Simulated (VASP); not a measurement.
Input of a VASP 6.6.1 run:

Contents of INCAR:

```
PREC = Accurate
ENCUT = 600
EDIFF = 1E-6
ISMEAR = 0
SIGMA = 0.2
LREAL = False
LASPH = True
NELM = 120
ALGO = Normal
ISIF = 2
LWAVE = False
LCHARG = False
GGA = PE
NBANDS = 34
GGA_COMPAT = False
```

File KPOINTS:

```
regular mesh
0
Gamma
  6 6 2
```

File POSCAR:

```
TaAl2F
1.0
    2.9429079448      0.0000000000      0.0000000000
   -1.4714539724      2.5486330412      0.0000000000
    0.0000000000      0.0000000000     16.0465767913
Ta Al F
2 4 2
Direct
    0.6666666667      0.3333333333      0.2500000000
    0.3333333333      0.6666666667      0.7500000000
    0.6666666667      0.3333333333      0.8881256950
    0.3333333333      0.6666666667      0.1118743050
    0.6666666667      0.3333333333      0.6118743050
    0.3333333333      0.6666666667      0.3881256950
    0.0000000000      0.0000000000      0.0000000000
    0.0000000000      0.0000000000      0.5000000000
```

Potentials or basis: VASP PAW PBE potentials, release 64 (Ta_pv, Al, F).

Launch:

```sh
$ cat potpaw_PBE.64/Ta_pv/POTCAR potpaw_PBE.64/Al/POTCAR potpaw_PBE.64/F/POTCAR > POTCAR
$ mpirun -np 1 vasp_std > vasp.out
```

Task: Predict the pressure.

Result: 0.1 GPa.

Task: Predict the band gap on the k mesh.

Result: Zero (bands 24 and 25 overlap by 1.43 eV).

Forces in eV/Å, atoms in the order of the input:
```
Ta   0.000  0.000  0.000
Ta   0.000  0.000  0.000
Al   0.000  0.000  0.008
Al   0.000  0.000 -0.008
Al   0.000  0.000 -0.008
Al   0.000  0.000  0.008
F    0.000  0.000  0.000
F    0.000  0.000  0.000
```

Caveat: the k points lie up to 0.41 Å⁻¹ apart, too coarse for converged energies and pressures of a metal; spin-orbit coupling is left out, which moves the levels of the heavy elements.

Timing: the PBE single point behind this (8 atoms in its input) took 75 s of wall time on one MPI rank of Intel Xeon 8481C. The host was shared with other jobs, which can slow a run.
